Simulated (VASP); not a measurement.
Wanted: the native input for a VASP 6.6.1 run.

* Task: single point
* Functional: PBE
* Potentials or basis: VASP PAW PBE potentials, release 64 (In_d, Sb)
* Cutoff: 520 eV
* k mesh: 2 × 2 × 2, shifted
* Occupations: fermi-dirac, width 0.0689 eV
* Spin: no spin polarisation
* Dipole correction: no
* Further INCAR settings: LREAL = Auto; ALGO = Normal; EDIFF = 1e-06; NBANDS = 86

The structure of InSb lies in POSCAR:

```
InSb
1.0
    0.0000000000      6.1877359679     -6.1877359679
   -6.1877359679      0.0000000000     -6.1877359679
   -6.1877359679      6.1877359679      0.0000000000
In Sb
8 8
Direct
    0.5109152227      0.4895807636     -0.0003165132
   -0.0037582405      0.5043773710      0.0006112090
    0.5003171622     -0.0010296981      0.0008202515
   -0.0013373227      0.0082505136     -0.0173331572
    0.5060296716      0.4895842382      0.5019774625
   -0.0034953819      0.4938867004      0.5082420317
    0.5068588117      0.0035574401      0.4917568422
   -0.0164277371      0.0009387117      0.5111875355
    0.7480962381      0.7502608424      0.2593627149
    0.2532403626      0.7428984565      0.2475481352
    0.7461611200      0.2483334790      0.2471180102
    0.2496442977      0.2466624316      0.2585155553
    0.7468605681      0.7620973203      0.7382322102
    0.2437685622      0.7531337026      0.7660505433
    0.7568380461      0.2477319666      0.7492910208
    0.2562375008      0.2591169061      0.7367618825
```

This cell differs from its parent crystal: dynamics (nve) at 800 K, volume x 1.02, from the last frame before.

These files were run (other wordings do the same):

INCAR

```
  PREC = Accurate
  ENCUT = 520
  EDIFF = 1E-6
  ISMEAR = -1
  SIGMA = 0.0689
  LREAL = Auto
  LASPH = True
  NELM = 100
  ALGO = Normal
  ISIF = 2
  LWAVE = False
  LCHARG = False
  GGA = PE
  NBANDS = 86
```

KPOINTS

```
Automatic mesh
0
Gamma
  2 2 2
  0.5 0.5 0.5
```

Potentials or basis: VASP PAW PBE potentials, release 64 (In_d, Sb).

Run with:

```bash
$ cat potpaw_PBE.64/In_d/POTCAR potpaw_PBE.64/Sb/POTCAR > POTCAR
$ mpirun -np 1 vasp_std > vasp.out
```

It gave:

- Pressure: -0.9 GPa
- Largest force: 0.596 eV/Å
- Band gap on the k mesh: zero (filled and empty bands overlap)

Caveat: the k points lie up to 0.44 Å⁻¹ apart; spin-orbit coupling is left out, which moves the levels of the heavy elements.

Wall time 24 min on 1 thread of Intel(R) Xeon(R) Platinum 8488C (Sapphire Rapids), on a shared host, peak memory 0.9 GiB.
